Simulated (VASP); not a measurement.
# Ga2P2N in VASP: single point with PBE+D3(BJ)

Aim: the single point of Ga2P2N with PBE+D3(BJ).

All numbers are computed with VASP 6.6.1; they aren't measurements. Logs are shortened: lines on timing, memory, paths and dates and some standing lists are left out, and cuts for length are marked.

**1. The cell of the first run**

The cell holds a slab with vacuum, 10 atoms: a = 3.854 Å, b = 5.450 Å, c = 24.601 Å, α = 90.00°, β = 90.00°, γ = 90.00°.

**2. Single point, PBE+D3(BJ)**

Input file INCAR:

```
SYSTEM = Ga2P2N
PREC = Accurate ; ENCUT = 520
EDIFF = 1E-6 ; ISMEAR = 0
SIGMA = 0.05 ; LREAL = .FALSE.
LASPH = .TRUE. ; NELM = 120
ALGO = Normal ; ISIF = 2
LWAVE = .FALSE. ; LCHARG = .FALSE.
LDIPOL = .TRUE. ; IDIPOL = 3
DIPOL = 0.5 0.5 0.533 ; GGA = PE
IVDW = 12 ; NBANDS = 52
GGA_COMPAT = .FALSE. ; NELMDL = -8
```

Input file KPOINTS:

```
regular mesh
0
G
  7 5 1
  0 0 0
```

Input file POSCAR:

```
Ga2P2N
1.0
    3.8540855100      0.0000000000      0.0000000000
    0.0000000000      5.4505000000      0.0000000000
    0.0000000000      0.0000000000     24.6011280734
Ga P N
4 4 2
Direct
    0.5000000000      0.5000000000      0.3658368825
    0.0000000000      0.0000000000      0.4441683560
    0.5000000000      0.5015991971      0.5263048442
    0.0000000000     -0.0626528750      0.5855998220
    0.0000000000      0.2500000000      0.3658368825
    0.5000000000      0.7500000000      0.4441683560
    0.0000000000      0.2545407607      0.5230311487
    0.5000000000      0.7236888751      0.6092839437
    0.5000000000      0.2356226781      0.7111757754
    0.5000000000      0.3064043267      0.7531587652
```

Potentials or basis: VASP PAW PBE potentials, release 64 (Ga_d, P, N).

Launch:

```
$ cat potpaw_PBE.64/Ga_d/POTCAR potpaw_PBE.64/P/POTCAR potpaw_PBE.64/N/POTCAR > POTCAR
$ mpirun -np 1 vasp_std > vasp.out
```

OUTCAR:

```text
SYSTEM = Ga2P2N
   PREC = Accurate
   ENCUT = 520
   EDIFF = 1E-6
   ISMEAR = 0
   LREAL = .FALSE.
   LASPH = .TRUE.
   NELM = 120
   ISIF = 2
   GGA = PE
   IVDW = 12
   NELMDL = -8
 IVDW          = 12

 ion  position               nearest neighbor table
   1  0.500  0.500  0.366-   6 2.36   5 2.36   5 2.36
   2  0.000  0.000  0.444-   5 2.36   6 2.36   6 2.36   7 2.39
   3  0.500  0.502  0.526-   7 2.35   7 2.35   8 2.37   6 2.43
   4  0.000  0.937  0.586-   7 2.31   8 2.33   8 2.33
   5  0.000  0.250  0.366-   2 2.36   1 2.36   1 2.36
   6  0.500  0.750  0.444-   1 2.36   2 2.36   2 2.36   3 2.43
   7  0.000  0.255  0.523-   4 2.31   3 2.35   3 2.35   2 2.39
   8  0.500  0.724  0.609-   4 2.33   4 2.33   3 2.37
   9  0.500  0.236  0.711-  10 1.10
  10  0.500  0.306  0.753-   9 1.10

  LATTYP: Found a simple orthorhombic cell.
 ALAT       =     3.8540855100
 B/A-ratio  =     1.4142135627
 C/A-ratio  =     6.3831298007

  Lattice vectors:

 A1 = (   3.8540855100,   0.0000000000,   0.0000000000)
 A2 = (   0.0000000000,   5.4505000000,   0.0000000000)
 A3 = (   0.0000000000,   0.0000000000,  24.6011280734)

Analysis of symmetry for initial positions (statically):
=====================================================================
 Subroutine PRICEL returns:
 Original cell was already a primitive cell.

 Routine SETGRP: Setting up the symmetry group for a
 simple orthorhombic supercell.

 Subroutine GETGRP returns: Found  2 space group operations
 (whereof  2 operations were pure point group operations)
 out of a pool of  8 trial point group operations.

The static configuration has the point symmetry C_1h.

Analysis of symmetry for dynamics (positions and initial velocities):
=====================================================================
 Subroutine PRICEL returns:
 Original cell was already a primitive cell.

 Routine SETGRP: Setting up the symmetry group for a
 simple orthorhombic supercell.

 Subroutine GETGRP returns: Found  2 space group operations
 (whereof  2 operations were pure point group operations)
 out of a pool of  8 trial point group operations.

The dynamic configuration has the point symmetry C_1h.

 Subroutine INISYM returns: Found  2 space group operations
 (whereof  2 operations are pure point group operations),
 and found     1 'primitive' translations

[... 111 lines left out ...]
   EFERMI =   0.00;   METHOD = LEGACY
   ISMEAR =     0;   SIGMA  =   0.05  broadening in eV -4-tet -1-fermi 0-gaus
   EFERMI_NEDOS =   21; number of points for ismear=-14 and -15
   IALGO  =     38    algorithm
   IMIX   =      4    mixing-type and parameters
     AMIX     =   0.40;   BMIX     =  1.00
     AMIX_MAG =   1.60;   BMIX_MAG =  1.00
  volume/ion in A,a.u.               =      51.68       348.75
  Fermi-wavevector in a.u.,A,eV,Ry     =   0.886289  1.674843 10.687480  0.785508
  Thomas-Fermi vector in A             =   2.007435
   LORBIT       =      0    0 simple, 1 ext, 2 COOP (PROOUT), +10 PAW based schemes
   GGA     = PE    functional components
   LHFCALC =     F    Hartree Fock is set to
   AEXX    =    0.0000 exact exchange contribution
   IVDW    =    12    specifies the selected vdW correction
   LEPSILON=     F    determine dielectric tensor
   LRPA    =     F    only Hartree local field effects (RPA)
 non-spin polarized calculation
 Gauss-broadening in eV      SIGMA  =   0.05
  energy-cutoff  :      520.00
  volume of cell :      516.79
 maximum number of plane-waves:     13969
 NGX is ok and might be reduce to    30
   NGX = 15   NGY = 21   NGZ = 91

 dipolmoment           0.000000      0.000000     -0.006257 electrons x Angstroem

 number of electron      82.0000004 magnetization

 dipolmoment           0.000000      0.000000      0.018235 electrons x Angstroem

 Free energy of the ion-electron system (eV)
  ---------------------------------------------------
  ext. energy  EPLUGINS =         0.00000000
  ---------------------------------------------------
  free energy    TOTEN  =       -50.50350233 eV

  energy without entropy =      -50.50350233  energy(sigma->0) =      -50.50350233

 E-fermi :  -1.4526     XC(G=0):  -4.3087

 val. band max:       -1.7510239478   @ k =   0.0000   0.0000   0.0000
 cond. band min:      -0.8531199808   @ k =   0.4286   0.4000   0.0000
 fundamental gap:      0.8979039670
 Fermi energy:        -1.4525606064

 k-point     1 :       0.0000    0.0000    0.0000
  band No.  band energies     occupation
      1     -25.1555      2.00000
      2     -16.5102      2.00000
      3     -16.4276      2.00000
      4     -16.4027      2.00000
      5     -16.3995      2.00000
      6     -16.3693      2.00000
[... 649 lines left out ...]
     51       3.2260      0.00000
     52       3.7124      0.00000

------------------------ aborting loop because EDIFF is reached ----------------------------------------

 vacuum level on the upper side and lower side of the slab       (xc-potential included)        -0.081        -0.229

 Edisp (eV)   -1.91774

 E8    (eV) :    -0.8239

  FORCE on cell =-STRESS in cart. coord.  units (eV):
  Direction    XX          YY          ZZ          XY          YZ          ZX
  --------------------------------------------------------------------------------------
  -------------------------------------------------------------------------------------
  Total      -1.80849    -1.35587     1.46230     0.00000     2.25520     0.00000
  in kB      -5.60680    -4.20356     4.53350     0.00000     6.99170     0.00000
  external pressure =       -1.76 kB  Pullay stress =        0.00 kB

 VOLUME and BASIS-vectors are now :
 -----------------------------------------------------------------------------
  energy-cutoff  :      520.00
  volume of cell :      516.79
      direct lattice vectors                 reciprocal lattice vectors
     3.854085510  0.000000000  0.000000000     0.259464923  0.000000000  0.000000000
     0.000000000  5.450500000  0.000000000     0.000000000  0.183469406  0.000000000
     0.000000000  0.000000000 24.601128073     0.000000000  0.000000000  0.040648542

 POSITION                                       TOTAL-FORCE (eV/Angst)
 -----------------------------------------------------------------------------------
      1.92704      2.72525      9.00000         0.000000     -1.167915      1.418125
      0.00000      0.00000     10.92704         0.000000      0.357249      0.134371
      1.92704      2.73397     12.94769         0.000000     -0.001956     -0.001897
      0.00000      5.10901     14.40642         0.000000     -0.002445      0.002714
      0.00000      1.36262      9.00000         0.000000      0.327876     -1.375783
      1.92704      4.08788     10.92704         0.000000      0.478082     -0.179438
      0.00000      1.38737     12.86716         0.000000      0.000128      0.003103
      1.92704      3.94447     14.98907         0.000000      0.009468      0.000313
      1.92704      1.28426     17.49573         0.000000     -0.599865     -1.599313
      1.92704      1.67006     18.52856         0.000000      0.599378      1.597806
 -----------------------------------------------------------------------------------
    total drift:                                0.000000      0.000249     -0.000360

  FREE ENERGIE OF THE ION-ELECTRON SYSTEM (eV)
  ---------------------------------------------------
  free  energy   TOTEN  =       -52.4212414112 eV

  energy  without entropy=      -52.4212414112  energy(sigma->0) =      -52.42124141

 vacuum level on the upper side and lower side of the slab         3.293         3.145
```

OSZICAR:

```text
N       E                     dE             d eps       ncg     rms          rms(c)
DAV:   1     0.677031690457E+03    0.67703E+03   -0.35368E+04  1312   0.156E+03
DAV:   2     0.599877867100E+02   -0.61704E+03   -0.58955E+03  1512   0.368E+02
DAV:   3    -0.459940296544E+02   -0.10598E+03   -0.10442E+03  1576   0.153E+02
DAV:   4    -0.529379291830E+02   -0.69439E+01   -0.68954E+01  1716   0.412E+01
[... 19 lines left out ...]
DAV:  24    -0.505034900274E+02   -0.71958E-05   -0.29551E-07   984   0.488E-03    0.538E-04
DAV:  25    -0.505034974593E+02   -0.74318E-05   -0.31585E-07   956   0.378E-03    0.352E-04
DAV:  26    -0.505034991172E+02   -0.16580E-05   -0.10574E-07   960   0.295E-03    0.294E-04
DAV:  27    -0.505035014324E+02   -0.23152E-05   -0.83791E-08   928   0.259E-03    0.165E-04
DAV:  28    -0.505035023257E+02   -0.89331E-06   -0.39608E-08   888   0.133E-03
   1 F= -.52421241E+02 E0= -.52421241E+02  d E =-.270188E-18
```

stdout:

```text
POSCAR found type information on POSCAR GaP N
 POSCAR found :  3 types and      10 ions
 scaLAPACK will be used
 LDA part: xc-table for (Slater+PW92), standard interpolation
 POSCAR, INCAR and KPOINTS ok, starting setup
 FFT: planning ... GRIDC
 FFT: planning ... GRID_SOFT
 FFT: planning ... GRID
 WAVECAR not read
 entering main loop
```

Wall time 11 min (1 thread of Oxide Virtual Turin-like, shared host); peak memory 0.62 GiB.

What came out:

| Property | Result |
| --- | --- |
| Free energy | -52.4212 eV |
| Largest force | 1.837 eV/Å |
| Band gap on the k mesh | 0.90 eV (least direct gap 1.09 eV) |
| Dispersion energy per atom | -0.192 eV |

Forces in eV/Å, atoms in the order of the input:
```
Ga   0.000 -1.168  1.418
Ga   0.000  0.357  0.134
Ga   0.000 -0.002 -0.002
Ga   0.000 -0.002  0.003
P    0.000  0.328 -1.376
P    0.000  0.478 -0.179
P    0.000  0.000  0.003
P    0.000  0.009  0.000
N    0.000 -0.600 -1.599
N    0.000  0.599  1.598
```

Levels at points of the mesh, in eV from the valence-band top:
| k point | band 38 | band 39 | band 40 | band 41 | band 42 | band 43 | band 44 | band 45 |
| --- | --- | --- | --- | --- | --- | --- | --- | --- |
| (0.00, 0.00, 0.00) | -0.92 | -0.46 | -0.17 | 0.00 | 1.11 | 1.93 | 2.37 | 2.83 |

Caveat: the standard files for N, O and F lose accuracy on very short bonds.
